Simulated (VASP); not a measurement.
## B2Ru3: relaxation of cell and atoms with PBE

B2Ru3:

```
CELL_PARAMETERS angstrom
2.94806 0.00649 -0.02883
0.01124 5.11275 -0.04428
-0.07463 -0.06618 7.62047
ATOMIC_POSITIONS crystal
B 0.51157 0.16492 0.82297
B 0.02882 0.68003 0.80027
B 0.97198 0.32586 0.19218
B 0.49091 0.84462 0.17655
Ru 0.48616 0.15616 0.36717
Ru 0.00522 0.65020 0.35391
Ru 0.01350 0.33983 0.64129
Ru 0.48468 0.84912 0.64097
Ru 0.00429 0.99613 0.00029
Ru 0.50286 0.49312 0.00440
```

```yaml
Program: VASP 6.6.1
Task: relaxation of cell and atoms
Functional: PBE
Potentials_or_basis: VASP PAW PBE potentials, release 64 (B, Ru_pv)
Cutoff: 600 eV
k_mesh: 8 × 4 × 4
Occupations: gaussian, width 0.2 eV
Spin: no spin polarisation
Dipole_correction: no
Further_INCAR_settings: ALGO = Fast; EDIFF = 1e-06; IBRION = 2; EDIFFG = -0.025; NSW = 80; ISIF = 3
```

| Item | Value |
| --- | --- |
| Relaxed volume | 11.12 Å³/atom |
| Relaxed cell | a = 2.933 Å, b = 5.067 Å, c = 7.479 Å, α = 89.94°, β = 90.24°, γ = 90.24° |
| Space group after relaxing (to 0.1 Å) | P-3m1 (No. 164) |
| Energy gained by relaxing | 51.2 meV/atom |
| Ionic steps | 19 |
| Pressure after relaxing | 0.2 GPa |
| Largest force after relaxing | 0.020 eV/Å |
| Band gap on the k mesh | zero (bands 48 and 49 overlap by 1.39 eV) |

Forces on the atoms (eV/Å):
```
B    0.002 -0.014  0.004
B    0.005  0.006 -0.005
B   -0.001 -0.009 -0.001
B   -0.008  0.003  0.001
Ru   0.001  0.019  0.004
Ru   0.010 -0.015  0.000
Ru  -0.002  0.001  0.000
Ru  -0.005 -0.007 -0.001
Ru  -0.008  0.003  0.000
Ru   0.005  0.013 -0.002
```

Stress tensor (GPa, compression positive):
```
0.24 0.08 0.07
0.08 0.14 0.06
0.07 0.06 0.20
```

Step by step:
```csv
step,energy change (eV),largest force (eV/Å),pressure (GPa),volume (Å³)
1,0.0000,1.5607,-7.41,114.84
2,-0.1862,0.8669,14.88,106.23
3,-0.2999,1.0074,5.42,109.35
4,-0.4558,0.4943,-0.26,111.41
5,-0.4606,0.3751,0.44,111.10
6,-0.4854,0.2353,-1.18,111.63
7,-0.4881,0.1873,-1.89,111.88
8,-0.4986,0.2284,0.78,110.83
9,-0.4987,0.2201,0.55,110.91
10,-0.5044,0.1222,0.41,111.00
11,-0.5076,0.0972,0.21,111.11
12,-0.5092,0.0598,-0.32,111.33
13,-0.5095,0.0433,-0.74,111.50
14,-0.5104,0.0462,-0.53,111.41
15,-0.5110,0.0585,-0.21,111.30
16,-0.5105,0.1001,0.44,111.06
17,-0.5111,0.0677,-0.03,111.23
18,-0.5114,0.0458,0.01,111.21
19,-0.5117,0.0197,0.19,111.15
```

Final structure:
```
CELL_PARAMETERS angstrom
2.93299 -0.00608 -0.00618
-0.01113 5.06726 0.00298
-0.01561 0.00351 7.47892
ATOMIC_POSITIONS crystal
B 0.50033 0.16743 0.81123
B 0.99978 0.66640 0.81172
B 0.99961 0.33358 0.18884
B 0.50013 0.83363 0.18826
Ru 0.49871 0.16706 0.35724
Ru 0.99860 0.66791 0.35744
Ru 0.00090 0.33416 0.64244
Ru 0.50082 0.83400 0.64282
Ru 0.00129 0.99806 0.99941
Ru 0.49983 0.49777 0.00060
```

Levels at points of the mesh, in eV from the Fermi level:
| k point | band 46 | band 47 | band 48 | band 49 | band 50 | band 51 |
| --- | --- | --- | --- | --- | --- | --- |
| (0.00, 0.00, 0.00) | -0.29 | -0.29 | -0.25 | -0.14 | 0.12 | 0.21 |
| (0.50, 0.00, 0.00) | -0.07 | -0.03 | -0.02 | 0.93 | 0.93 | 1.40 |
| (0.00, 0.50, 0.00) | -1.10 | -1.07 | -1.07 | -0.71 | -0.69 | 0.17 |
| (0.50, 0.50, 0.00) | 0.13 | 0.20 | 0.21 | 0.31 | 0.32 | 0.56 |
| (0.00, 0.00, 0.50) | -1.41 | -0.58 | 0.02 | 0.07 | 0.23 | 0.23 |
| (0.50, 0.00, 0.50) | -0.40 | 0.54 | 0.54 | 0.88 | 0.88 | 0.90 |
| (0.00, 0.50, 0.50) | -1.34 | -0.92 | -0.91 | -0.84 | -0.83 | 0.00 |
| (0.50, 0.50, 0.50) | 0.21 | 0.23 | 0.25 | 0.38 | 0.39 | 0.67 |

It took 100 min on 1 thread of Oxide Virtual Turin-like Processor, on a shared host, peak memory 0.5 GiB.
